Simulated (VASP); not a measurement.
Set up this calculation in VASP 6.6.1, as the native input.

| Property | Result |
| --- | --- |
| Task | relaxation of shape and atoms at fixed volume |
| Functional | PBE |
| Potentials or basis | VASP PAW PBE potentials, release 64 (Ta_pv, Si, W_sv) |
| Cutoff | 500 eV |
| k mesh | 10 × 10 × 2 |
| Occupations | gaussian, width 0.1 eV |
| Spin | no spin polarisation |
| Dipole correction | no |
| Further INCAR settings | ALGO = Normal; EDIFF = 1e-07; IBRION = 2; EDIFFG = -0.01; NSW = 50; ISIF = 4 |

The structure of TaSi4W lies in POSCAR:

```
TaSi4W
1.0
    3.1824934629      0.0000000000      0.0000000000
    0.0000000000      3.1824934629      0.0000000000
    0.0000000000      0.0000000000     15.7992812781
Ta Si W
2 8 2
Direct
    0.0000000000      0.5000000000      0.8722243156
    0.5000000000      0.0000000000      0.1277756844
    0.5000000000      0.0000000000      0.9592010979
    0.5000000000      0.0000000000      0.7869124685
    0.0000000000      0.5000000000      0.0407989021
    0.0000000000      0.5000000000      0.2130875315
    0.0000000000      0.5000000000      0.7044618769
    0.0000000000      0.5000000000      0.5411605059
    0.5000000000      0.0000000000      0.2955381231
    0.5000000000      0.0000000000      0.4588394941
    0.5000000000      0.0000000000      0.6219486126
    0.0000000000      0.5000000000      0.3780513874
```

One way to write it, as run:

INCAR

```
ALGO = Normal ; EDIFF = 1E-7
EDIFFG = -0.01 ; ENCUT = 500
GGA = PE ; GGA_COMPAT = F
IBRION = 2 ; ISIF = 4
ISMEAR = 0 ; LASPH = T
LCHARG = F ; LREAL = F
LWAVE = F ; NELM = 120
NELMIN = 4 ; NSW = 50
PREC = Accurate ; SIGMA = 0.1
```

KPOINTS

```
k-points
0
Gamma
  10 10 2
```

Potentials or basis: VASP PAW PBE potentials, release 64 (Ta_pv, Si, W_sv).

Command:

```bash
$ cat potpaw_PBE.64/Ta_pv/POTCAR potpaw_PBE.64/Si/POTCAR potpaw_PBE.64/W_sv/POTCAR > POTCAR
$ mpirun -np 1 vasp_std > vasp.out
```

Results of the run:

The energy gained by relaxing is 0.2 meV/atom. The ionic steps are 6. The pressure after relaxing is 14.1 GPa and the band gap on the k mesh is zero (bands 41 and 42 overlap by 2.51 eV).

Caveat: spin-orbit coupling is left out, which moves the levels of the heavy elements.

Wall time 27 min on 1 thread of Intel Xeon 8259CL (shared host), peak memory 0.44 GiB.
